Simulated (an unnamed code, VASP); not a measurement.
# Pd: VASP beside the unnamed code

```
Pd
1.0
    -1.39384    1.39384    1.97207
     1.39384   -1.39384    1.97207
     1.39384    1.39384   -1.97207
Pd
1
Direct
  0.50000 0.50000 0.00000
```

Alike in both runs: functional PBE; k mesh 28 × 28 × 28; occupations gaussian, width 0.1 eV; no spin polarisation.

The unnamed code relaxed the structure, and its values are those at the end. VASP's run is a single point on that final structure, the one shown.

|  | VASP | unnamed code |
| --- | --- | --- |
| version | VASP 6.6.1 | unnamed code |
| potentials or method | VASP PAW PBE potentials, release 64 (Pd) | scalar-relativistic, plane waves, PAW |
| plane-wave cutoff (eV) | 520 | 420 |
| valence electrons in the cell | 10 | 18 |

|  | VASP | unnamed code | unnamed code less VASP |
| --- | --- | --- | --- |
| gap on the k mesh at the Fermi level (eV) | none | none | - |
| pressure (GPa) | -0.2 | 0.0 | +0.18 |

A gap of «none» marks a metal or a gap that the smearing closes. VASP's potentials hold 10 valence electrons a cell and the unnamed code's 18, so a difference there can come from the potentials and not from the codes.
